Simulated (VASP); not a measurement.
# Fe (Pm-3m) in VASP: notebook

Fe is run at these levels: r2SCAN; tasks: single point, relaxation of cell and atoms.

All numbers are computed with VASP 6.6.1; they aren't measurements. Logs are shortened: lines on timing, memory, paths and dates and some standing lists are left out, and cuts for length are marked.

## (1) The cell of the first run

The structure is cubic, space group Pm-3m (No. 221). The conventional cell has a = 2.269 Å, b = 2.269 Å, c = 2.269 Å, α = 90.00°, β = 90.00°, γ = 90.00°. Within 3.0 Å of Fe (site symmetry m-3m) lie 6 Fe at 2.27 Å.

## (2) Single point, r2SCAN (volume scaled by 1.04)

File POSCAR:

```
Fe
1.0
    2.2686417448      0.0000000000      0.0000000000
    0.0000000000      2.2686417448      0.0000000000
    0.0000000000      0.0000000000      2.2686417448
Fe
1
Direct
    0.0000000000      0.0000000000      0.0000000000
```

File INCAR.step1:

```
PREC = Accurate ; ENCUT = 520
ISMEAR = -1 ; SIGMA = 0.1
LREAL = F ; LASPH = T
NELM = 80 ; NBANDS = 10
GGA = PE ; ALGO = Normal
EDIFF = 1E-4 ; LWAVE = T
LCHARG = F
```

File INCAR.step2:

```
PREC = Accurate ; ENCUT = 520
EDIFF = 1E-7 ; ISMEAR = -1
SIGMA = 0.1 ; LREAL = F
LASPH = T ; NELM = 80
ALGO = Normal ; ISIF = 2
LWAVE = F ; LCHARG = T
METAGGA = R2SCAN ; LMIXTAU = T
LELF = T ; LVHAR = T
NBANDS = 10 ; ISTART = 1
```

File KPOINTS:

```
Automatic mesh
0
Gamma
  16 16 16
```

Potentials or basis: VASP PAW PBE potentials, release 64 (Fe).

Started as:

```sh
$ cat potpaw_PBE.64/Fe/POTCAR > POTCAR
$ cp INCAR.step1 INCAR
$ mpirun -np 1 vasp_std > vasp.out
$ cp INCAR.step2 INCAR
$ mpirun -np 1 vasp_std > vasp.out
```

OUTCAR:

```text
PREC = Accurate
   ENCUT = 520
   EDIFF = 1E-7
   ISMEAR = -1
   LREAL = F
   LASPH = T
   NELM = 80
   ISIF = 2
   METAGGA = R2SCAN
   ISTART = 1

 ion  position               nearest neighbor table
   1  0.000  0.000  0.000-

  LATTYP: Found a simple cubic cell.
 ALAT       =     2.2686417448

  Lattice vectors:

 A1 = (   2.2686417448,   0.0000000000,   0.0000000000)
 A2 = (   0.0000000000,   2.2686417448,   0.0000000000)
 A3 = (   0.0000000000,   0.0000000000,   2.2686417448)

Analysis of symmetry for initial positions (statically):
=====================================================================
 Subroutine PRICEL returns:
 Original cell was already a primitive cell.

 Routine SETGRP: Setting up the symmetry group for a
 simple cubic supercell.

 Subroutine GETGRP returns: Found 48 space group operations
 (whereof 48 operations were pure point group operations)
 out of a pool of 48 trial point group operations.

The static configuration has the point symmetry O_h .

Analysis of symmetry for dynamics (positions and initial velocities):
=====================================================================
 Subroutine PRICEL returns:
 Original cell was already a primitive cell.

 Routine SETGRP: Setting up the symmetry group for a
 simple cubic supercell.

 Subroutine GETGRP returns: Found 48 space group operations
 (whereof 48 operations were pure point group operations)
 out of a pool of 48 trial point group operations.

The dynamic configuration has the point symmetry O_h .

 Subroutine INISYM returns: Found 48 space group operations
 (whereof 48 operations are pure point group operations),
 and found     1 'primitive' translations

----------------------------------------------------------------------------------------

                                     Primitive cell

  volume of cell :      11.6761

  direct lattice vectors                    reciprocal lattice vectors
     2.268641745  0.000000000  0.000000000     0.440792383  0.000000000  0.000000000
     0.000000000  2.268641745  0.000000000     0.000000000  0.440792383  0.000000000
     0.000000000  0.000000000  2.268641745     0.000000000  0.000000000  0.440792383

  length of vectors
     2.268641745  2.268641745  2.268641745     0.440792383  0.440792383  0.440792383

  position of ions in fractional coordinates (direct lattice)
     0.000000000  0.000000000  0.000000000

  ion indices of the primitive-cell ions
   primitive index   ion index
                 1           1

----------------------------------------------------------------------------------------

 KPOINTS: Automatic mesh

Automatic generation of k-mesh.
 Grid dimensions read from file:
 generate k-points for:   16   16   16

 Generating k-lattice:

  Cartesian coordinates                     Fractional coordinates (reciprocal lattice)
     0.027549524  0.000000000  0.000000000     0.062500000  0.000000000  0.000000000
     0.000000000  0.027549524  0.000000000     0.000000000  0.062500000  0.000000000
     0.000000000  0.000000000  0.027549524     0.000000000  0.000000000  0.062500000

  Length of vectors
     0.027549524  0.027549524  0.027549524

  Shift w.r.t. Gamma in fractional coordinates (k-lattice)
     0.000000000  0.000000000  0.000000000

 Subroutine IBZKPT returns following result:
 ===========================================

 Found    165 irreducible k-points:

 Following reciprocal coordinates:
            Coordinates               Weight
  0.000000  0.000000  0.000000      1.000000
  0.062500  0.000000  0.000000      6.000000
  0.125000  0.000000  0.000000      6.000000
  0.187500  0.000000  0.000000      6.000000
  0.250000  0.000000  0.000000      6.000000
  0.312500  0.000000  0.000000      6.000000
[... 16 lines left out ...]
  0.437500  0.125000  0.000000     24.000000
  0.500000  0.125000  0.000000     12.000000
 [... further k-points ...]
   k-points           NKPTS =    165   k-points in BZ     NKDIM =    165   number of bands    NBANDS=     10
[... 44 lines left out ...]

 val. band max:        5.6928785989   @ k =   0.3125   0.2500   0.0000
 cond. band min:       5.7004580193   @ k =   0.3125   0.3125   0.0000
 fundamental gap:      0.0075794203
 Fermi energy:         5.6999848871

 k-point     1 :       0.0000    0.0000    0.0000
  band No.  band energies     occupation
      1      -2.9995      2.00000
      2       1.6710      2.00000
      3       1.6710      2.00000
      4       6.7157      0.00008
      5       6.7157      0.00008
      6       6.7157      0.00008
      7      27.5349      0.00000
      8      27.5349      0.00000
      9      27.5349      0.00000
     10      31.2731      0.00000

 k-point     2 :       0.0625    0.0000    0.0000
  band No.  band energies     occupation
      1      -2.8673      2.00000
      2       1.6953      2.00000
      3       1.7497      2.00000
      4       6.6471      0.00015
      5       6.6471      0.00015
      6       6.7211      0.00007
      7      25.8516      0.00000
      8      27.7194      0.00000
      9      27.7194      0.00000
     10      31.2626      0.00000

 k-point     3 :       0.1250    0.0000    0.0000
  band No.  band energies     occupation
      1      -2.4800      2.00000
      2       1.7648      2.00000
      3       1.9786      2.00000
      4       6.4554      0.00105
      5       6.4554      0.00105
      6       6.7363      0.00006
      7      23.0994      0.00000
      8      28.2601      0.00000
      9      28.2601      0.00000
     10      31.2306      0.00000

 k-point     4 :       0.1875    0.0000    0.0000
  band No.  band energies     occupation
      1      -1.8653      2.00000
      2       1.8704      2.00000
      3       2.3367      2.00000
      4       6.1778      0.01669
      5       6.1778      0.01669
      6       6.7593      0.00005
      7      20.3375      0.00000
      8      29.1233      0.00000
      9      29.1233      0.00000
     10      31.1777      0.00000
[... 222 lines left out ...]
 k-point    22 :       0.3750    0.1250    0.0000
  band No.  band energies     occupation
      1       1.0498      2.00000
      2       2.4934      2.00000
      3       3.4474      2.00000
      4       5.3598      1.93555
      5       5.7751      0.64102
      6       6.6094      0.00022
      7      13.7915      0.00000
      8      27.1013      0.00000
      9      32.7412      0.00000
     10      33.8238      0.00000

 k-point    23 :       0.4375    0.1250    0.0000
  band No.  band energies     occupation
      1       1.7242      2.00000
      2       2.6124      2.00000
      3       3.2855      2.00000
      4       5.2022      1.98632
      5       6.2665      0.00690
      6       6.6280      0.00019
      7      12.2695      0.00000
      8      28.0266      0.00000
      9      32.4904      0.00000
     10      33.6652      0.00000

 k-point    24 :       0.5000    0.1250    0.0000
  band No.  band energies     occupation
      1       2.0098      2.00000
      2       2.7137      2.00000
      3       3.1047      2.00000
      4       5.1476      1.99205
      5       6.5502      0.00041
      6       6.6345      0.00017
      7      11.6532      0.00000
      8      28.4724      0.00000
      9      32.1619      0.00000
     10      33.4338      0.00000

 [... further k-points ...]
[... 5 lines left out ...]
  --------------------------------------------------------------------------------------
  -------------------------------------------------------------------------------------
  Total       -0.5794281     -0.5794281     -0.5794281      0.0000000      0.0000000     -0.0000000
  in kB      -79.5082889    -79.5082889    -79.5082889      0.0000000      0.0000000     -0.0000000
  external PRESSURE =     -79.5082889 kB  Pullay stress =       0.0000000 kB

 VOLUME and BASIS-vectors are now :
 -----------------------------------------------------------------------------
  energy-cutoff  :      520.00
  volume of cell :       11.68
      direct lattice vectors                 reciprocal lattice vectors
     2.268641745  0.000000000  0.000000000     0.440792383  0.000000000  0.000000000
     0.000000000  2.268641745  0.000000000     0.000000000  0.440792383  0.000000000
     0.000000000  0.000000000  2.268641745     0.000000000  0.000000000  0.440792383

 POSITION                                       TOTAL-FORCE (eV/Angst)
 -----------------------------------------------------------------------------------
      0.00000      0.00000      0.00000         0.000000      0.000000      0.000000
 -----------------------------------------------------------------------------------
    total drift:                               -0.000000      0.000000      0.000000

  FREE ENERGIE OF THE ION-ELECTRON SYSTEM (eV)
  ---------------------------------------------------
  free  energy   TOTEN  =       -12.6461551284 eV

  energy  without entropy=      -12.5702517172  energy(sigma->0) =      -12.60820342
```

Run time: 25 s. Hardware: 1 thread of Intel Xeon 6975P-C (Granite Rapids), shared host; peak memory 0.13 GiB.

What came out:

- Free energy: -12.6462 eV
- Pressure: -8.0 GPa
- Band gap on the k mesh: zero (band 4 reaches 7.79 eV, above the bottom of band 5 at 5.01 eV)

Caveat: the cell differs from its parent crystal (volume scaled by 1.04); the PAW data sets were made with another functional, which shifts forces and pressure a little; the run has no spin polarisation.

## (3) Single point, r2SCAN (volume scaled by 1.08)

File POSCAR:

```
Fe
1.0
    2.2973617778      0.0000000000      0.0000000000
    0.0000000000      2.2973617778      0.0000000000
    0.0000000000      0.0000000000      2.2973617778
Fe
1
Direct
    0.0000000000      0.0000000000      0.0000000000
```

File INCAR.step1:

```
  PREC = Accurate
  ENCUT = 520
  ISMEAR = -1
  SIGMA = 0.1
  LREAL = False
  LASPH = True
  NELM = 100
  NBANDS = 10
  GGA = PE
  ALGO = Normal
  EDIFF = 1E-4
  LWAVE = True
  LCHARG = False
```

File INCAR.step2:

```
  PREC = Accurate
  ENCUT = 520
  EDIFF = 1E-7
  ISMEAR = -1
  SIGMA = 0.1
  LREAL = False
  LASPH = True
  NELM = 100
  ALGO = Normal
  ISIF = 2
  LWAVE = False
  LCHARG = False
  METAGGA = R2SCAN
  LMIXTAU = True
  NBANDS = 10
  ISTART = 1
```

KPOINTS is that of step 2.

Potentials or basis: VASP PAW PBE potentials, release 64 (Fe).

Started as:

```sh
$ cat potpaw_PBE.64/Fe/POTCAR > POTCAR
$ cp INCAR.step1 INCAR
$ mpirun -np 1 vasp_std > vasp.out
$ cp INCAR.step2 INCAR
$ mpirun -np 1 vasp_std > vasp.out
```

Run time: 25 s. Hardware: 1 thread of Intel Xeon 6975P-C (Granite Rapids), shared host; peak memory 0.13 GiB.

Results (log left out):

```yaml
Free_energy: -12.6142 eV
Pressure: -14.6 GPa
Band_gap_on_the_k_mesh: zero (band 4 reaches 7.28 eV, above the bottom of band 5 at 4.66 eV)
```

Levels at points of the mesh, in eV from the Fermi level:
```csv
k point,band 1,band 2,band 3,band 4,band 5,band 6,band 7,band 8
"(0.00, 0.00, 0.00)",-8.47,-3.83,-3.83,0.96,0.96,0.96,21.33,21.33
"(0.50, 0.00, 0.00)",-3.95,-3.20,-1.27,-0.56,-0.56,1.10,5.65,24.78
"(0.50, 0.50, 0.00)",-4.74,-2.62,-0.24,-0.24,1.89,5.90,5.90,12.48
"(0.50, 0.50, 0.50)",-3.37,-3.37,-3.37,1.97,1.97,13.54,13.77,13.77
```

Caveat: the cell differs from its parent crystal (volume scaled by 1.08); the PAW data sets were made with another functional, which shifts forces and pressure a little; the run has no spin polarisation. Spin polarisation is off, so any magnetic state and its effect on volume and gap are missing.

## (4) Single point, r2SCAN (volume scaled by 1.12)

File POSCAR:

```
Fe
1.0
    2.3253811463      0.0000000000      0.0000000000
    0.0000000000      2.3253811463      0.0000000000
    0.0000000000      0.0000000000      2.3253811463
Fe
1
Direct
    0.0000000000      0.0000000000      0.0000000000
```

File INCAR.step1:

```
SYSTEM = Fe
  PREC = Accurate
  ENCUT = 520
  ISMEAR = -1
  SIGMA = 0.1
  LREAL = .False.
  LASPH = .True.
  NELM = 60
  NBANDS = 10
  GGA = PE
  ALGO = Normal
  EDIFF = 1E-4
  LWAVE = .True.
  LCHARG = .False.
```

File INCAR.step2:

```
SYSTEM = Fe
  PREC = Accurate
  ENCUT = 520
  EDIFF = 1E-7
  ISMEAR = -1
  SIGMA = 0.1
  LREAL = .False.
  LASPH = .True.
  NELM = 60
  ALGO = Normal
  ISIF = 2
  LWAVE = .False.
  LCHARG = .False.
  METAGGA = R2SCAN
  LMIXTAU = .True.
  NBANDS = 10
  ISTART = 1
```

File KPOINTS:

```
Automatic mesh
0
Gamma
  16 16 16
  0 0 0
```

Started as:

```sh
$ cat potpaw_PBE.64/Fe/POTCAR > POTCAR
$ cp INCAR.step1 INCAR
$ mpirun -np 1 vasp_std > vasp.out
$ cp INCAR.step2 INCAR
$ mpirun -np 1 vasp_std > vasp.out
```

It took 24 s on 1 thread of Intel Xeon 6975P-C (Granite Rapids), shared host; peak memory 0.13 GiB.

Results (log left out):

* Free energy: -12.5657 eV
* Pressure: -19.9 GPa
* Band gap on the k mesh: zero (band 4 reaches 6.82 eV, above the bottom of band 5 at 4.34 eV)

Levels at points of the mesh, in eV from the Fermi level:
| k point | band 1 | band 2 | band 3 | band 4 | band 5 | band 6 | band 7 | band 8 | band 9 |
| --- | --- | --- | --- | --- | --- | --- | --- | --- | --- |
| (0.00, 0.00, 0.00) | -8.25 | -3.65 | -3.65 | 0.92 | 0.92 | 0.92 | 20.86 | 20.86 | 20.86 |
| (0.50, 0.00, 0.00) | -3.83 | -3.05 | -1.19 | -0.53 | -0.53 | 1.04 | 5.39 | 24.43 | 27.83 |
| (0.50, 0.50, 0.00) | -4.48 | -2.52 | -0.23 | -0.23 | 1.79 | 5.75 | 5.75 | 12.23 | 13.94 |
| (0.50, 0.50, 0.50) | -3.18 | -3.18 | -3.18 | 1.87 | 1.87 | 13.33 | 13.33 | 13.33 | 13.49 |

Caveat: the cell differs from its parent crystal (volume scaled by 1.12); the PAW data sets were made with another functional, which shifts forces and pressure a little; the run has no spin polarisation.

## (5) Single point, r2SCAN

This run uses another cell than the first one, of 11.23 Å³/atom, 0.962 times its volume.

File POSCAR:

```
Fe
1.0
    2.2391755298      0.0000000000      0.0000000000
    0.0000000000      2.2391755298      0.0000000000
    0.0000000000      0.0000000000      2.2391755298
Fe
1
Direct
    0.0000000000      0.0000000000      0.0000000000
```

File INCAR.step1:

```
SYSTEM = Fe
PREC = Accurate ; ENCUT = 520
ISMEAR = -1 ; SIGMA = 0.1
LREAL = .FALSE. ; LASPH = .TRUE.
NELM = 100 ; NBANDS = 10
GGA = PE ; ALGO = Normal
EDIFF = 1E-4 ; LWAVE = .TRUE.
LCHARG = .FALSE.
```

File INCAR.step2:

```
SYSTEM = Fe
PREC = Accurate ; ENCUT = 520
EDIFF = 1E-6 ; ISMEAR = -1
SIGMA = 0.1 ; LREAL = .FALSE.
LASPH = .TRUE. ; NELM = 100
ALGO = Normal ; ISIF = 2
LWAVE = .FALSE. ; LCHARG = .FALSE.
METAGGA = R2SCAN ; LMIXTAU = .TRUE.
NBANDS = 10 ; ISTART = 1
```

File KPOINTS:

```
regular mesh
0
G
  23 23 23
  0 0 0
```

Started as:

```sh
$ cat potpaw_PBE.64/Fe/POTCAR > POTCAR
$ cp INCAR.step1 INCAR
$ mpirun -np 1 vasp_std > vasp.out
$ cp INCAR.step2 INCAR
$ mpirun -np 1 vasp_std > vasp.out
```

Run time: 44 s. Hardware: 1 thread of Intel Xeon 6975P-C (Granite Rapids), shared host; peak memory 0.16 GiB.

Results (log left out):

```yaml
Free_energy: -12.6571 eV
Pressure: 0.2 GPa
Band_gap_on_the_k_mesh: zero (band 4 reaches 8.29 eV, above the bottom of band 5 at 5.35 eV)
```

Levels at points of the mesh, in eV from the Fermi level:
```csv
k point,band 2,band 3,band 4,band 5,band 6,band 7
"(0.00, 0.00, 0.00)",-4.25,-4.25,1.07,1.07,1.07,22.37
```

Caveat: the PAW data sets were made with another functional, which shifts forces and pressure a little; the run has no spin polarisation.

## (6) Relaxation of cell and atoms, r2SCAN

This run uses another cell than the first one, of 12.72 Å³/atom, 1.089 times its volume.

File POSCAR:

```
Fe
1.0
    2.3342634294      0.0000000000      0.0000000000
    0.0000000000      2.3342634294      0.0000000000
    0.0000000000      0.0000000000      2.3342634294
Fe
1
Direct
    0.0000000000      0.0000000000      0.0000000000
```

File INCAR.step1:

```
SYSTEM = Fe
ALGO = Normal
EDIFF = 1E-4
ENCUT = 600
GGA = PE
ISMEAR = -1
LASPH = .TRUE.
LCHARG = .FALSE.
LREAL = .FALSE.
LWAVE = .TRUE.
NELM = 60
PREC = Accurate
SIGMA = 0.1
```

File INCAR.step2:

```
SYSTEM = Fe
ALGO = Normal
EDIFF = 1E-6
EDIFFG = -0.01
ENCUT = 600
IBRION = 2
ISIF = 3
ISMEAR = -1
ISTART = 1
LASPH = .TRUE.
LCHARG = .FALSE.
LMIXTAU = .TRUE.
LREAL = .FALSE.
LWAVE = .FALSE.
METAGGA = R2SCAN
NELM = 60
NSW = 80
PREC = Accurate
SIGMA = 0.1
```

File KPOINTS:

```
k-points
0
G
  13 13 13
  0 0 0
```

Potentials or basis: VASP PAW PBE potentials, release 64 (Fe).

Started as:

```sh
$ cat potpaw_PBE.64/Fe/POTCAR > POTCAR
$ cp INCAR.step1 INCAR
$ mpirun -np 1 vasp_std > vasp.out
$ cp INCAR.step2 INCAR
$ mpirun -np 1 vasp_std > vasp.out
```

Wall time 52 s (1 thread of Intel Xeon 6975P-C (Granite Rapids), shared host); peak memory 0.14 GiB.

Results (log left out):

* Free energy: -12.6560 eV
* Relaxed volume: 11.25 Å³/atom
* Relaxed cell: a = 2.241 Å, b = 2.241 Å, c = 2.241 Å, α = 90.00°, β = 90.00°, γ = 90.00°
* Space group after relaxing (to 0.05 Å): Pm-3m (No. 221)
* Energy gained by relaxing: 110.4 meV/atom
* Ionic steps: 4
* Pressure after relaxing: -0.1 GPa
* Band gap on the k mesh: zero (band 4 reaches 8.16 eV, above the bottom of band 5 at 5.48 eV)

The path:
```
step  energy change (eV)  largest force (eV/Å)  pressure (GPa)  volume (Å³)
   1              0.0000                0.0000          -21.46        12.72
   2              0.0506                0.0000           41.38         9.83
   3             -0.1103                0.0000           -0.83        11.28
   4             -0.1104                0.0000           -0.09        11.25
```

Final structure:
```
Fe
1.0
     2.24059    0.00000    0.00000
     0.00000    2.24059    0.00000
     0.00000    0.00000    2.24059
Fe
1
Direct
  0.00000 0.00000 0.00000
```

Levels at points of the mesh, in eV from the Fermi level:
```tsv
k point	band 1	band 2	band 3	band 4	band 5	band 6	band 7	band 8
(0.00, 0.00, 0.00)	-8.93	-4.24	-4.24	1.07	1.07	1.07	22.34	22.34
```

Caveat: the PAW data sets were made with another functional, which shifts forces and pressure a little; the run has no spin polarisation. Spin polarisation is off, so any magnetic state and its effect on volume and gap are missing.

## (7) Overview

```csv
task,cell,k mesh,cutoff (eV),gap on the mesh (eV),pressure (GPa)
single point,"a = 2.269 Å, 1 atom",16 × 16 × 16,520,none,-8.0
single point,"a = 2.297 Å, 1 atom",16 × 16 × 16,520,none,-14.6
single point,"a = 2.325 Å, 1 atom",16 × 16 × 16,520,none,-19.9
single point,"a = 2.239 Å, 1 atom",23 × 23 × 23,520,none,0.2
relaxation of cell and atoms,"relaxed from a = 2.334 Å, 1 atom",13 × 13 × 13,600,none,-0.1
```

Alike in all rows: level r2SCAN; potentials or basis VASP PAW PBE potentials, release 64 (Fe); no spin polarisation; smearing fermi-dirac 0.1 eV.

Caveats: the PAW data sets were made with another functional, which shifts forces and pressure a little; the run has no spin polarisation.

Total energies depend on the potentials used, so only differences within one code and one set of settings carry meaning.
